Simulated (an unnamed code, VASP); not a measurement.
**One calculation of WC, two programs**

File INCAR:

```
  ALGO = Normal
  DIPOL = 0.5 0.5 0.500
  EDIFF = 1E-7
  ENCUT = 520
  GGA = PE
  IDIPOL = 3
  ISIF = 2
  ISMEAR = 0
  LASPH = T
  LCHARG = F
  LDIPOL = T
  LREAL = F
  LWAVE = F
  NBANDS = 56
  NELM = 100
  PREC = Accurate
  SIGMA = 0.1
```

KPOINTS

```
k-points
0
Gamma
  12 12 1
```

File POSCAR:

```
WC
1.0
    2.8470758830      0.0000000000      0.0000000000
    0.0000000000      2.9217716511      0.0000000000
    0.0000000000      0.0000000000     25.9647567201
C W
5 5
Direct
    0.5000000000      0.0000000000      0.2888530819
    0.5000000000      0.5000000000      0.3863055057
    0.5000000000      0.0000000000      0.4837579294
    0.5000000000      0.5000000000      0.5812103531
    0.5000000000      0.0000000000      0.6786627768
    0.0000000000      0.5000000000      0.3213372232
    0.0000000000      0.0000000000      0.4187896469
    0.0000000000      0.5000000000      0.5162420706
    0.0000000000      0.0000000000      0.6136944943
    0.0000000000      0.5000000000      0.7111469181
```

Input for the unnamed code:

```yaml
crystal:
  lattice:
    - [2.847075883, 0.0, 0.0]
    - [0.0, 2.9217716511, 0.0]
    - [0.0, 0.0, 25.9647567201]
  atoms:
    - { symbol: C, position: [0.5, 0.0, 0.2888530819] }
    - { symbol: W, position: [0.0, 0.5, 0.3213372232] }
    - { symbol: C, position: [0.5, 0.5, 0.3863055057] }
    - { symbol: W, position: [0.0, 0.0, 0.4187896469] }
    - { symbol: C, position: [0.5, 0.0, 0.4837579294] }
    - { symbol: W, position: [0.0, 0.5, 0.5162420706] }
    - { symbol: C, position: [0.5, 0.5, 0.5812103531] }
    - { symbol: W, position: [0.0, 0.0, 0.6136944943] }
    - { symbol: C, position: [0.5, 0.0, 0.6786627768] }
    - { symbol: W, position: [0.0, 0.5, 0.7111469181] }
basis:
  ecutwfc: 420
kpoints:
  mp_grid: { grid: [12, 12, 1] }
hamiltonian:
  xc: pbe
scf:
  occupations: { method: gaussian, width: 0.1 }
output:
  forces: true
  stress: true
  eigenvalues: true
  write_density: true
  write_potential: true
  elf: true
  volumetric_format: npy
efield:
  axis: 3
  dipole_correction: true
  ramp_width: 0.04
```

Alike in both runs: task single point; functional PBE; k mesh 12 × 12 × 1; occupations gaussian, width 0.1 eV; no spin polarisation.

|  | VASP | unnamed code |
| --- | --- | --- |
| version | VASP 6.6.1 | unnamed code |
| potentials or method | VASP PAW PBE potentials, release 64 (C, W_sv) | scalar-relativistic, plane waves, PAW |
| plane-wave cutoff (eV) | 520 | 420 |
| valence electrons in the cell | 90 | 90 |

|  | VASP | unnamed code | unnamed code less VASP |
| --- | --- | --- | --- |
| gap on the k mesh at the Fermi level (eV) | none | none | - |
| rms of the force components (eV/Å) | 0.673 | 0.678 | +0.0051 |

A gap of «none» marks a metal or a gap that the smearing closes. The unnamed code's warnings: xc potential rough in thin density.

Neither program's run includes spin-orbit coupling.

Cost of the runs:

|  | unnamed code | VASP |
| --- | --- | --- |
| wall time | 36 s | not given |
| run on | 1 thread | 1 core |
| processor | virtual AMD Turin (Zen 5) | Intel Xeon Platinum 8259CL (Skylake/Cascade Lake) |
| launch command | `dft run input.yaml --threads 1 --pin off --max-ram 2560MiB --backend cpu --events-out ev --progress --plain --runs-dir out` | `mpirun -np 1 vasp_std > vasp.out` |

Each run was timed once on a host shared with other jobs, which can slow it. A run may also have computed things that aren't shown. The unnamed code was a development build.
